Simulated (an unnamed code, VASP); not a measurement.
## Si2Ni in VASP and in the unnamed code

```
Si Ni
1.0
     5.55784    0.00000    0.00000
     0.00000    5.61353    0.00000
     0.00000    0.00000    2.63724
Si Ni
4 2
Direct
  0.17832 0.37943 0.00000
  0.82168 0.62057 0.00000
  0.67832 0.12057 0.50000
  0.32168 0.87943 0.50000
  0.00000 0.00000 0.00000
  0.50000 0.50000 0.50000
```

Alike in both runs: functional PBE; k mesh 4 × 4 × 6; occupations gaussian, width 0.1 eV; no spin polarisation.

The unnamed code relaxed the structure, and its values are those at the end. VASP's run is a single point on that final structure, the one shown.

|  | VASP | unnamed code |
| --- | --- | --- |
| version | VASP 6.6.1 | unnamed code |
| potentials or method | VASP PAW PBE potentials, release 64 (Si, Ni) | scalar-relativistic, plane waves, PAW |
| plane-wave cutoff (eV) | 520 | 420 |
| valence electrons in the cell | 36 | 52 |

The unnamed code gave:

* gap on the k mesh at the Fermi level (eV): none
* pressure (GPa): 0.0
* rms of the force components (eV/Å): 0.005

**Question.** Which values does VASP return?

**Answer.** gap on the k mesh at the Fermi level (eV): none; pressure (GPa): 0.0; rms of the force components (eV/Å): 0.002.

A gap of «none» marks a metal or a gap that the smearing closes. The functional is the same, so the differences come from potentials, cutoffs and numerics. VASP's potentials hold 36 valence electrons a cell and the unnamed code's 52, so a difference there can come from the potentials and not from the codes.

The k mesh is coarse, so the values compare programs but aren't converged.

Cost of the runs:

|  | VASP | unnamed code |
| --- | --- | --- |
| wall time | not given | 99 s |
| run on | 1 core | 1 thread |
| processor | Intel Xeon 6975P-C (Granite Rapids) | Arm Neoverse V1 |
| launch command | `mpirun -np 1 vasp_std > vasp.out` | `dft run input.yaml --threads 1 --pin off --max-ram 2560MiB --backend cpu --events-out ev --progress --plain --runs-dir out` |

Each run was timed once on a shared host, so it is rough. The unnamed code's time covers its whole relaxation, of 16 steps. The unnamed code was a development build. These times show the scale of the cost.
